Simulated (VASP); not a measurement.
# W (Cm) in VASP: single point with PBEsol

Aim: the single point of W with PBEsol.

All numbers are computed with VASP 6.6.1; they aren't measurements. Logs are shortened: lines on timing, memory, paths and dates and some standing lists are left out, and cuts for length are marked.

## 1. The cell of the first run

Symmetry: Cm, No. 8, monoclinic system. The conventional cell has a = 6.329 Å, b = 8.951 Å, c = 5.481 Å, α = 90.00°, β = 125.26°, γ = 90.00°. Within 3.5 Å of W (site symmetry m) lie 12 W at 2.66 to 3.20 Å. Within 3.5 Å of W (site symmetry 1) lie 12 W at 2.66 to 3.17 Å. Within 3.5 Å of W (site symmetry 1) lie 12 W at 2.66 to 3.20 Å. W (site symmetry m) has 12 W at 2.66 to 3.20 Å within 3.5 Å. W (site symmetry m) has 12 W at 2.66 to 3.17 Å within 3.5 Å.

## 2. Single point, PBEsol

Input file INCAR:

```
SYSTEM = W
PREC = Accurate
ENCUT = 400
EDIFF = 1E-6
ISMEAR = -1
SIGMA = 0.1
LREAL = .FALSE.
LASPH = .TRUE.
NELM = 120
ALGO = Normal
ISIF = 2
LWAVE = .FALSE.
LCHARG = .FALSE.
GGA = PS
NBANDS = 58
GGA_COMPAT = .FALSE.
```

Input file KPOINTS:

```
regular mesh
0
G
  2 2 2
  0 0 0
```

Input file POSCAR:

```
W
1.0
   -3.1646900000      3.1646900000      3.1646900000
    3.1646900000     -3.1646900000      3.1646900000
    3.1646900000      3.1646900000     -3.1646900000
W
7
Direct
   -0.0007327732     -0.0007327732      0.0613959029
   -0.0002785423      0.4999292190      0.0116932464
    0.0000459761      0.5502208747      0.5118940560
    0.4999292190     -0.0002785423      0.0116932464
    0.5502208747      0.0000459761      0.5118940560
    0.4505964249      0.4505964249     -0.0376422335
    0.5002189788      0.5002189788      0.5124053225
```

Potentials or basis: VASP PAW PBE potentials, release 64 (W_sv).

The run is started by

```sh
$ cat potpaw_PBE.64/W_sv/POTCAR > POTCAR
$ mpirun -np 1 vasp_std > vasp.out
```

OUTCAR:

```text
SYSTEM = W
   PREC = Accurate
   ENCUT = 400
   EDIFF = 1E-6
   ISMEAR = -1
   LREAL = .FALSE.
   LASPH = .TRUE.
   NELM = 120
   ISIF = 2
   GGA = PS

 ion  position               nearest neighbor table
   1  0.999  0.999  0.061-   2 2.66   4 2.66   7 2.67   7 2.84   2 2.85   4 2.85   6 3.19   3 3.19
                             5 3.19   5 3.20   3 3.20   6 3.20
   2  1.000  0.500  0.012-   1 2.66   5 2.66   3 2.66   6 2.66   6 2.84   3 2.84   5 2.85   1 2.85
                             7 3.16   4 3.16   4 3.16   7 3.17
   3  0.000  0.550  0.512-   4 2.66   2 2.66   7 2.66   2 2.84   7 2.84   4 2.85   6 3.19   1 3.19
                             5 3.20   5 3.20   6 3.20   1 3.20
   4  0.500  1.000  0.012-   1 2.66   3 2.66   5 2.66   6 2.66   6 2.84   5 2.84   3 2.85   1 2.85
                             7 3.16   2 3.16   2 3.16   7 3.17
   5  0.550  0.000  0.512-   2 2.66   4 2.66   7 2.66   4 2.84   7 2.84   2 2.85   6 3.19   1 3.19
                             3 3.20   3 3.20   6 3.20   1 3.20
   6  0.451  0.451  0.962-   7 2.66   4 2.66   2 2.66   4 2.84   2 2.84   7 2.85   1 3.19   5 3.19
                             3 3.19   5 3.20   3 3.20   1 3.20
   7  0.500  0.500  0.512-   6 2.66   5 2.66   3 2.66   1 2.67   1 2.84   3 2.84   5 2.84   6 2.85
                             2 3.16   4 3.16   2 3.17   4 3.17

  LATTYP: Found a body centered cubic cell.
 ALAT       =     6.3293800000

  Lattice vectors:

 A1 = (  -3.1646900000,   3.1646900000,   3.1646900000)
 A2 = (   3.1646900000,  -3.1646900000,   3.1646900000)
 A3 = (   3.1646900000,   3.1646900000,  -3.1646900000)

Analysis of symmetry for initial positions (statically):
=====================================================================
 Subroutine PRICEL returns:
 Original cell was already a primitive cell.

 Routine SETGRP: Setting up the symmetry group for a
 body centered cubic supercell.

 Subroutine GETGRP returns: Found  2 space group operations
 (whereof  2 operations were pure point group operations)
 out of a pool of 48 trial point group operations.

The static configuration has the point symmetry C_1h.

Analysis of symmetry for dynamics (positions and initial velocities):
=====================================================================
 Subroutine PRICEL returns:
 Original cell was already a primitive cell.

 Routine SETGRP: Setting up the symmetry group for a
 body centered cubic supercell.

 Subroutine GETGRP returns: Found  2 space group operations
 (whereof  2 operations were pure point group operations)
 out of a pool of 48 trial point group operations.

The dynamic configuration has the point symmetry C_1h.

 Subroutine INISYM returns: Found  2 space group operations
 (whereof  2 operations are pure point group operations),
 and found     1 'primitive' translations

----------------------------------------------------------------------------------------

                                     Primitive cell

  volume of cell :     126.7808

  direct lattice vectors                    reciprocal lattice vectors
    -3.164690000  3.164690000  3.164690000     0.000000000  0.157993358  0.157993358
     3.164690000 -3.164690000  3.164690000     0.157993358  0.000000000  0.157993358
     3.164690000  3.164690000 -3.164690000     0.157993358  0.157993358  0.000000000

  length of vectors
     5.481403870  5.481403870  5.481403870     0.223436350  0.223436350  0.223436350

  position of ions in fractional coordinates (direct lattice)
     0.999267227  0.999267227  0.061395903
     0.999721458  0.499929219  0.011693246
     0.000045976  0.550220875  0.511894056
     0.499929219  0.999721458  0.011693246
     0.550220875  0.000045976  0.511894056
     0.450596425  0.450596425  0.962357766
     0.500218979  0.500218979  0.512405323

  ion indices of the primitive-cell ions
   primitive index   ion index
                 1           1
                 2           2
                 3           3
                 4           4
                 5           5
                 6           6
                 7           7

----------------------------------------------------------------------------------------

 KPOINTS: regular mesh

Automatic generation of k-mesh.
 Grid dimensions read from file:
 generate k-points for:    2    2    2

 Generating k-lattice:

  Cartesian coordinates                     Fractional coordinates (reciprocal lattice)
     0.000000000  0.078996679  0.078996679     0.500000000  0.000000000  0.000000000
     0.078996679  0.000000000  0.078996679     0.000000000  0.500000000  0.000000000
     0.078996679  0.078996679  0.000000000     0.000000000  0.000000000  0.500000000

  Length of vectors
     0.111718175  0.111718175  0.111718175

  Shift w.r.t. Gamma in fractional coordinates (k-lattice)
     0.000000000  0.000000000  0.000000000

 Subroutine IBZKPT returns following result:
 ===========================================

 Found      6 irreducible k-points:

 Following reciprocal coordinates:
            Coordinates               Weight
  0.000000  0.000000  0.000000      1.000000
  0.500000  0.000000  0.000000      2.000000
  0.000000  0.000000  0.500000      1.000000
  0.500000  0.000000  0.500000      2.000000
  0.500000  0.500000  0.000000      1.000000
  0.500000  0.500000  0.500000      1.000000
   k-points           NKPTS =      6   k-points in BZ     NKDIM =      6   number of bands    NBANDS=     58
   number of dos      NEDOS =    301   number of ions     NIONS =      7
   total plane-waves  NPLWV =  46656
   dimension x,y,z NGX =    36 NGY =   36 NGZ =   36
   dimension x,y,z NGXF=    72 NGYF=   72 NGZF=   72
   ions per type =               7
   NGX,Y,Z   is equivalent  to a cutoff of  10.92, 10.92, 10.92 a.u.
   NGXF,Y,Z  is equivalent  to a cutoff of  21.84, 21.84, 21.84 a.u.
 SYSTEM =  W
   PREC   = accura    normal or accurate (medium, high low for compatibility)
   ISTART =      0    job   : 0-new  1-cont  2-samecut
   ICHARG =      2    charge: 1-file 2-atom 10-const
   ISPIN  =      1    spin polarized calculation?
   LNONCOLLINEAR =      F non collinear calculations
   LSORBIT =      F    spin-orbit coupling
   LASPH  =      T    aspherical Exc in radial PAW
   ENCUT  =  400.0 eV  29.40 Ry    5.42 a.u.   8.94  8.94  8.94*2*pi/ulx,y,z
   NELM   =    120;   NELMIN=  2; NELMDL= -5     # of ELM steps
   EDIFF  = 0.1E-05   stopping-criterion for ELM
   LREAL  =      F    real-space projection
   EDIFFG = 0.1E-04   stopping-criterion for IOM
   NSW    =      0    number of steps for IOM
   IBRION =     -1    ionic relax: 0-MD 1-quasi-New 2-CG
   NFREE  =      0    steps in history (QN), initial steepest desc. (CG)
   ISIF   =      2    stress and relaxation
   ISYM   =      2    0-nonsym 1-usesym 2-fastsym
   POTIM  = 0.5000    time-step for ionic-motion
   TEBEG  =    0.0;   TEEND  =   0.0 temperature during run
   PSTRESS=    0.0 pullay stress
   NELECT =      98.0000    total number of electrons
   NUPDOWN=      -1.0000    fix difference up-down
   EMIN   =  10.00;   EMAX   =-10.00  energy-range for DOS
   EFERMI =   0.00;   METHOD = LEGACY
   ISMEAR =    -1;   SIGMA  =   0.10  broadening in eV -4-tet -1-fermi 0-gaus
   EFERMI_NEDOS =   21; number of points for ismear=-14 and -15
   IALGO  =     38    algorithm
   IMIX   =      4    mixing-type and parameters
     AMIX     =   0.40;   BMIX     =  1.00
     AMIX_MAG =   1.60;   BMIX_MAG =  1.00
  volume/ion in A,a.u.               =      18.11       122.22
  Fermi-wavevector in a.u.,A,eV,Ry     =   1.502447  2.839212 30.713050  2.257345
  Thomas-Fermi vector in A             =   2.613686
   LORBIT       =      0    0 simple, 1 ext, 2 COOP (PROOUT), +10 PAW based schemes
   GGA     = PS    functional components
   LHFCALC =     F    Hartree Fock is set to
   AEXX    =    0.0000 exact exchange contribution
   IVDW    =     0    specifies the selected vdW correction
   LEPSILON=     F    determine dielectric tensor
   LRPA    =     F    only Hartree local field effects (RPA)
 non-spin polarized calculation
  energy-cutoff  :      400.00
  volume of cell :      126.78
 maximum number of plane-waves:      2318
 NGX is ok and might be reduce to    36

 number of electron      98.0000004 magnetization

 Free energy of the ion-electron system (eV)
  ---------------------------------------------------
  ext. energy  EPLUGINS =         0.00000000
  ---------------------------------------------------
  free energy    TOTEN  =       -92.11578761 eV

  energy without entropy =      -91.97780207  energy(sigma->0) =      -92.04679484

 E-fermi :   9.5333     XC(G=0): -12.8788

 val. band max:        9.4283980730   @ k =   0.0000   0.0000   0.0000
 cond. band min:       9.8137149122   @ k =   0.5000   0.5000   0.5000
 fundamental gap:      0.3853168393
 Fermi energy:         9.5333349507

 k-point     1 :       0.0000    0.0000    0.0000
  band No.  band energies     occupation
      1     -64.8028      2.00000
      2     -64.7524      2.00000
      3     -64.7522      2.00000
      4     -64.7505      2.00000
      5     -64.4944      2.00000
      6     -64.4923      2.00000
[... 50 lines left out ...]
     57      11.9429      0.00000
     58      11.9442      0.00000

 k-point     2 :       0.5000    0.0000    0.0000
  band No.  band energies     occupation
      1     -64.7720      2.00000
      2     -64.7669      2.00000
      3     -64.7542      2.00000
      4     -64.7517      2.00000
      5     -64.4924      2.00000
      6     -64.4890      2.00000
[... 50 lines left out ...]
     57      11.4683      0.00000
     58      11.6645      0.00000

 k-point     3 :       0.0000    0.0000    0.5000
  band No.  band energies     occupation
      1     -64.7717      2.00000
      2     -64.7671      2.00000
      3     -64.7545      2.00000
      4     -64.7515      2.00000
      5     -64.4920      2.00000
      6     -64.4901      2.00000
[... 50 lines left out ...]
     57      11.4699      0.00000
     58      11.6475      0.00000

 k-point     4 :       0.5000    0.0000    0.5000
  band No.  band energies     occupation
      1     -64.7729      2.00000
      2     -64.7661      2.00000
      3     -64.7533      2.00000
      4     -64.7525      2.00000
      5     -64.4924      2.00000
      6     -64.4890      2.00000
[... 50 lines left out ...]
     57      11.4726      0.00000
     58      11.6190      0.00000

 k-point     5 :       0.5000    0.5000    0.0000
  band No.  band energies     occupation
      1     -64.7731      2.00000
      2     -64.7660      2.00000
      3     -64.7532      2.00000
      4     -64.7527      2.00000
      5     -64.4920      2.00000
      6     -64.4901      2.00000
[... 50 lines left out ...]
     57      11.4873      0.00000
     58      11.6509      0.00000

 k-point     6 :       0.5000    0.5000    0.5000
  band No.  band energies     occupation
      1     -64.7600      2.00000
      2     -64.7597      2.00000
      3     -64.7582      2.00000
      4     -64.7503      2.00000
      5     -64.5035      2.00000
      6     -64.5014      2.00000
[... 50 lines left out ...]
     57      10.6893      0.00002
     58      10.6988      0.00002

------------------------ aborting loop because EDIFF is reached ----------------------------------------

  FORCE on cell =-STRESS in cart. coord.  units (eV):
  Direction    XX          YY          ZZ          XY          YZ          ZX
  --------------------------------------------------------------------------------------
  -------------------------------------------------------------------------------------
  Total      -10.4403127    -10.4403127    -10.4617942     -0.0159714     -0.0166116     -0.0166117
  in kB     -131.9382050   -131.9382050   -132.2096750     -0.2018370     -0.2099277     -0.2099278
  external PRESSURE =    -132.0286950 kB  Pullay stress =       0.0000000 kB

 VOLUME and BASIS-vectors are now :
 -----------------------------------------------------------------------------
  energy-cutoff  :      400.00
  volume of cell :      126.78
      direct lattice vectors                 reciprocal lattice vectors
    -3.164690000  3.164690000  3.164690000     0.000000000  0.157993358  0.157993358
     3.164690000 -3.164690000  3.164690000     0.157993358  0.000000000  0.157993358
     3.164690000  3.164690000 -3.164690000     0.157993358  0.157993358  0.000000000

 POSITION                                       TOTAL-FORCE (eV/Angst)
 -----------------------------------------------------------------------------------
      0.19430      0.19430      6.13044        -0.008405     -0.008405      0.072551
     -1.54468      1.61869      4.70892        -0.001902      0.036990      0.008247
      3.36112     -0.12115      0.12144        -0.041278      0.027196     -0.043802
      1.61869     -1.54468      4.70892         0.036990     -0.001902      0.008247
     -0.12115      3.36112      0.12144         0.027196     -0.041278     -0.043802
      3.04556      3.04556     -0.19357         0.029309      0.029309     -0.002530
      1.62160      1.62160      1.54447        -0.041910     -0.041910      0.001090
 -----------------------------------------------------------------------------------
    total drift:                               -0.000043     -0.000043      0.000099

  FREE ENERGIE OF THE ION-ELECTRON SYSTEM (eV)
  ---------------------------------------------------
  free  energy   TOTEN  =       -92.1157876099 eV

  energy  without entropy=      -91.9778020686  energy(sigma->0) =      -92.04679484
```

Wall time 52 s (1 thread of Intel Xeon (Emerald Rapids), shared host); peak memory 0.2 GiB.

What came out:

```yaml
Free_energy: -92.1158 eV
Pressure: -13.2 GPa
Largest_force: 0.074 eV/Å
Band_gap_on_the_k_mesh: zero (bands 49 and 50 overlap by 0.83 eV)
```

Forces in eV/Å, atoms in the order of the input:
```
W   -0.008 -0.008  0.073
W   -0.002  0.037  0.008
W   -0.041  0.027 -0.044
W    0.037 -0.002  0.008
W    0.027 -0.041 -0.044
W    0.029  0.029 -0.003
W   -0.042 -0.042  0.001
```

Levels at points of the mesh, in eV from the Fermi level:
| k point | band 47 | band 48 | band 49 | band 50 | band 51 | band 52 |
| --- | --- | --- | --- | --- | --- | --- |
| (0.00, 0.00, 0.00) | 0.48 | 0.48 | 0.48 | 1.58 | 1.59 | 1.59 |
| (0.50, 0.00, 0.00) | -1.39 | -1.27 | -1.24 | 0.28 | 0.29 | 0.60 |
| (0.00, 0.00, 0.50) | -1.39 | -1.27 | -1.24 | 0.29 | 0.30 | 0.60 |
| (0.50, 0.00, 0.50) | -1.39 | -1.27 | -1.24 | 0.28 | 0.29 | 0.60 |
| (0.50, 0.50, 0.00) | -1.39 | -1.27 | -1.24 | 0.29 | 0.29 | 0.60 |
| (0.50, 0.50, 0.50) | -0.65 | -0.64 | -0.64 | -0.35 | -0.35 | -0.35 |

Caveat: the k points lie up to 0.70 Å⁻¹ apart, too coarse for converged energies and pressures of a metal; the PAW data sets were made with another functional, which shifts forces and pressure a little; spin-orbit coupling is left out, which moves the levels of the heavy elements.

The gap in the log of VASP goes by the Fermi energy; the results here count the filled bands.